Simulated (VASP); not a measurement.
# H2CF4 in VASP: further runs, part 2 of 2

VASP 6.6.1. The steps go on from the part before.

**3. Single point, PBE+D3(BJ)**

File INCAR:

```
PREC     = Accurate       # precision mode
ENCUT    = 520            # plane-wave cutoff, eV
EDIFF    = 1E-6           # SCF threshold, eV
ISMEAR   = -1             # smearing method
SIGMA    = 0.05           # smearing width, eV
LREAL    = Auto         
LASPH    = True           # aspherical terms in the spheres
NELM     = 60             # most SCF steps
ALGO     = Normal         # electronic algorithm
ISIF     = 2              # what is computed and relaxed
LWAVE    = False          # write WAVECAR
LCHARG   = False          # write CHGCAR
GGA      = PE             # functional
IVDW     = 12             # dispersion correction
NBANDS   = 67             # bands
```

File KPOINTS:

```
Automatic mesh
0
Gamma
  1 1 1
```

File POSCAR:

```
H2CF4
1.0
    6.8873110000      0.0000000000      0.0000000000
    0.0000000000      6.8873110000      0.0000000000
    0.0000000000      0.0000000000      6.8873110000
H C F
6 3 12
Direct
    0.2282313083      0.4787354600      0.5912467144
    0.2181838456      0.3744422170      0.5518118755
    0.8845687381      0.3117181727      0.0171910344
    0.8511013950      0.4082870659     -0.0151002329
    0.6726718163      0.4060510699      0.5785567110
    0.7058342508      0.3458824496      0.6622468479
    0.0911821755      0.9361563606      0.4585388986
    0.6219408416      0.8910879732     -0.0445747259
    0.3582094667      0.4044394104      0.1096509218
    0.2704684020      0.9251506139      0.5164424839
    0.0168570869      1.1019975721      0.5024892879
    0.0758205924      0.9105004842      0.2682033670
   -0.0238264251      0.7912522028      0.5420693214
    0.6429650120      0.9473653796      0.1407515938
    0.4409413195      0.8358414481     -0.0692142405
    0.6682433826      1.0322170728     -0.1703712813
    0.7402453585      0.7474760469     -0.0927067182
    0.5251105983      0.4631125268      0.2001216440
    0.2192582853      0.5291615262      0.1296442109
    0.3984283561      0.3827037867     -0.0762852149
    0.3074349336      0.2275924523      0.1834387906
```

Potentials or basis: VASP PAW PBE potentials, release 64 (H, C, F).

Command:

```
> cat potpaw_PBE.64/H/POTCAR potpaw_PBE.64/C/POTCAR potpaw_PBE.64/F/POTCAR > POTCAR
> mpirun -np 1 vasp_gam > vasp.out
```

OUTCAR:

```text
PREC = Accurate
   ENCUT = 520
   EDIFF = 1E-6
   ISMEAR = -1
   LREAL = Auto
   LASPH = True
   NELM = 60
   ISIF = 2
   GGA = PE
   IVDW = 12
 IVDW          = 12

 ion  position               nearest neighbor table
   1  0.228  0.479  0.591-   2 0.77
   2  0.218  0.374  0.552-   1 0.77
   3  0.885  0.312  0.017-   4 0.74
   4  0.851  0.408  0.985-   3 0.74
   5  0.673  0.406  0.579-   6 0.75
   6  0.706  0.346  0.662-   5 0.75
   7  0.091  0.936  0.459-  11 1.29  10 1.30  12 1.33  13 1.40
   8  0.622  0.891  0.955-  15 1.31  17 1.32  16 1.34  14 1.34
   9  0.358  0.404  0.110-  19 1.29  20 1.32  21 1.37  18 1.37
  10  0.270  0.925  0.516-   7 1.30
  11  0.017  0.102  0.502-   7 1.29
  12  0.076  0.911  0.268-   7 1.33
  13  0.976  0.791  0.542-   7 1.40
  14  0.643  0.947  0.141-   8 1.34
  15  0.441  0.836  0.931-   8 1.31
  16  0.668  0.032  0.830-   8 1.34
  17  0.740  0.747  0.907-   8 1.32
  18  0.525  0.463  0.200-   9 1.37
  19  0.219  0.529  0.130-   9 1.29
  20  0.398  0.383  0.924-   9 1.32
  21  0.307  0.228  0.183-   9 1.37

[... 201 lines left out ...]
 fundamental gap:      9.0142376048
 Fermi energy:        -4.9038067298

 k-point     1 :       0.0000    0.0000    0.0000
  band No.  band energies     occupation
      1     -31.5694      2.00000
      2     -31.4021      2.00000
      3     -31.3635      2.00000
      4     -28.9356      2.00000
      5     -28.7859      2.00000
      6     -28.5733      2.00000
[... 55 lines left out ...]
     62       6.1853      0.00000
     63       6.3407      0.00000
 [bands above 63 left out]

------------------------ aborting loop because EDIFF is reached ----------------------------------------

 Edisp (eV)   -0.57089

 E8    (eV) :    -0.1245

  FORCE on cell =-STRESS in cart. coord.  units (eV):
  Direction    XX          YY          ZZ          XY          YZ          ZX
  --------------------------------------------------------------------------------------
  -------------------------------------------------------------------------------------
  Total       4.35990     5.40995     3.33556    -3.55140     1.06268     0.12905
  in kB      21.38149    26.53108    16.35800   -17.41649     5.21150     0.63287
  external pressure =       21.42 kB  Pullay stress =        0.00 kB

 VOLUME and BASIS-vectors are now :
 -----------------------------------------------------------------------------
  energy-cutoff  :      520.00
  volume of cell :      326.70
      direct lattice vectors                 reciprocal lattice vectors
     6.887311000  0.000000000  0.000000000     0.145194547  0.000000000  0.000000000
     0.000000000  6.887311000  0.000000000     0.000000000  0.145194547  0.000000000
     0.000000000  0.000000000  6.887311000     0.000000000  0.000000000  0.145194547

 POSITION                                       TOTAL-FORCE (eV/Angst)
 -----------------------------------------------------------------------------------
      1.57190      3.29720      4.07210        -0.063150     -0.595768     -0.259605
      1.50270      2.57890      3.80050         0.079906      0.690639      0.238695
      6.09230      2.14690      0.11840         0.142272     -0.369989      0.127047
      5.86180      2.81200      6.78331        -0.084325      0.341033     -0.101533
      4.63290      2.79660      3.98470        -0.026470      0.078240     -0.114879
      4.86130      2.38220      4.56110         0.025669     -0.025279      0.041219
[... 13 lines left out ...]
      2.74410      2.63580      6.36191         0.196127     -0.224925     -1.198817
      2.11740      1.56750      1.26340        -0.040799      0.487863      0.035562
 -----------------------------------------------------------------------------------
    total drift:                               -0.001985     -0.000446     -0.002129

  FREE ENERGIE OF THE ION-ELECTRON SYSTEM (eV)
  ---------------------------------------------------
  free  energy   TOTEN  =       -97.2593540455 eV

  energy  without entropy=      -97.2593540455  energy(sigma->0) =      -97.25935405
```

Run time: 38 s. Hardware: 1 thread of Intel Xeon Platinum 8488C (Sapphire Rapids), shared host; peak memory 0.34 GiB.

What came out:

```
Free energy                : -97.2594 eV
Pressure                   : 2.1 GPa
Largest force              : 2.989 eV/Å
Band gap on the k mesh     : 9.01 eV
Dispersion energy per atom : -0.027 eV
```

Forces in eV/Å, atoms in the order of the input:
```
H   -0.063 -0.596 -0.260
H    0.080  0.691  0.239
H    0.142 -0.370  0.127
H   -0.084  0.341 -0.102
H   -0.026  0.078 -0.115
H    0.026 -0.025  0.041
C   -1.959 -2.236 -0.312
C    0.605  0.317 -0.429
C    1.667 -1.374  0.475
F    1.535 -0.421  0.561
F   -0.936  2.278  0.878
F    0.362 -0.281 -1.150
F    0.911  0.502  0.027
F    0.407  0.111 -0.019
F   -1.366 -0.251 -0.252
F   -0.324  1.090  0.135
F    0.718 -1.301  0.555
F   -0.641  0.066  0.121
F   -1.208  1.119  0.641
F    0.196 -0.225 -1.199
F   -0.041  0.488  0.036
```

Levels at points of the mesh, in eV from the valence-band top:
```csv
k point,band 49,band 50,band 51,band 52,band 53,band 54
"(0.00, 0.00, 0.00)",-0.30,-0.28,0.00,9.01,10.27,10.34
```

Caveat: the k points lie up to 0.91 Å⁻¹ apart.

**4. Single point, PBE+D3(BJ)**

File INCAR:

```
SYSTEM = H2CF4
ALGO = Normal
EDIFF = 1E-7
ENCUT = 520
GGA = PE
ISIF = 2
ISMEAR = -1
IVDW = 12
LASPH = .TRUE.
LCHARG = .TRUE.
LELF = .TRUE.
LREAL = Auto
LVHAR = .TRUE.
LWAVE = .FALSE.
NBANDS = 67
NELM = 100
PREC = Accurate
SIGMA = 0.05
```

File KPOINTS:

```
k-points
0
G
  1 1 1
  0 0 0
```

File POSCAR:

```
H2CF4
1.0
    6.8873110000      0.0000000000      0.0000000000
    0.0000000000      6.8873110000      0.0000000000
    0.0000000000      0.0000000000      6.8873110000
H C F
6 3 12
Direct
    0.0802780650      0.5117236611      0.5841902594
    0.1765565690      0.4805213530      0.6269210146
    0.8172710656      0.3728305575      0.0900206191
    0.8988704009      0.4196122405      0.0396526308
    0.6945235956      0.3903265004      0.6016571634
    0.6801348160      0.3614618245      0.4966960255
    0.0800893121      0.9347334540      0.4424368233
    0.6208518825      0.8892875608     -0.0434712473
    0.3597194899      0.3887729188      0.1116981649
    0.2645009061      0.9056219474      0.5155277582
    0.0267738744      1.1164589489      0.4787499795
    0.0877701036      0.9124025327      0.2496620234
   -0.0500340409      0.8133072545      0.5250525205
    0.6387834091      0.9488608834      0.1430311482
    0.4396926464      0.8395874674     -0.0852146796
    0.6746319427      1.0261334213     -0.1748432734
    0.7371817535      0.7280780554     -0.0627240443
    0.5145259158      0.4516711965      0.2015881089
    0.2139586843      0.5173717290      0.1390673370
    0.4053541360      0.3857819111     -0.0804813373
    0.3089594763      0.2099222759      0.1646796551
```

Command:

```
> cat potpaw_PBE.64/H/POTCAR potpaw_PBE.64/C/POTCAR potpaw_PBE.64/F/POTCAR > POTCAR
> mpirun -np 1 vasp_gam > vasp.out
```

It took 49 s on 1 thread of Intel Xeon Platinum 8488C (Sapphire Rapids), shared host; peak memory 0.36 GiB.

Results (log left out):

```
Free energy                : -97.3656 eV
Pressure                   : 0.0 GPa
Largest force              : 1.844 eV/Å
Band gap on the k mesh     : 8.99 eV
Dispersion energy per atom : -0.027 eV
```

Forces on the atoms (eV/Å):
```
H    0.261 -0.152  0.113
H   -0.191  0.020 -0.089
H   -0.305 -0.285  0.205
H    0.398  0.147 -0.230
H   -0.045 -0.065 -0.202
H    0.043  0.059  0.281
C    0.817  0.032  0.222
C    0.981 -0.756 -0.399
C   -0.563  0.522 -1.676
F   -1.124 -0.122 -0.169
F   -0.165  0.588  0.395
F   -0.223 -0.610 -0.102
F    0.521  0.118 -0.322
F   -0.174  0.306 -0.688
F   -0.606 -0.101  0.313
F    0.215 -0.182  0.863
F   -0.354  0.821 -0.137
F    0.997  0.192  1.303
F   -0.066 -0.440  0.144
F   -0.331 -0.170 -0.174
F   -0.086  0.080  0.351
```

Stress tensor (GPa, compression positive):
```
 0.23  0.44  0.23
 0.44  0.22  0.51
 0.23  0.51 -0.44
```

Levels at points of the mesh, in eV from the valence-band top:
| k point | band 47 | band 48 | band 49 | band 50 | band 51 | band 52 | band 53 | band 54 | band 55 | band 56 |
| --- | --- | --- | --- | --- | --- | --- | --- | --- | --- | --- |
| (0.00, 0.00, 0.00) | -0.52 | -0.48 | -0.45 | -0.17 | 0.00 | 8.99 | 10.00 | 10.34 | 10.89 | 11.02 |

Caveat: the k points lie up to 0.91 Å⁻¹ apart.
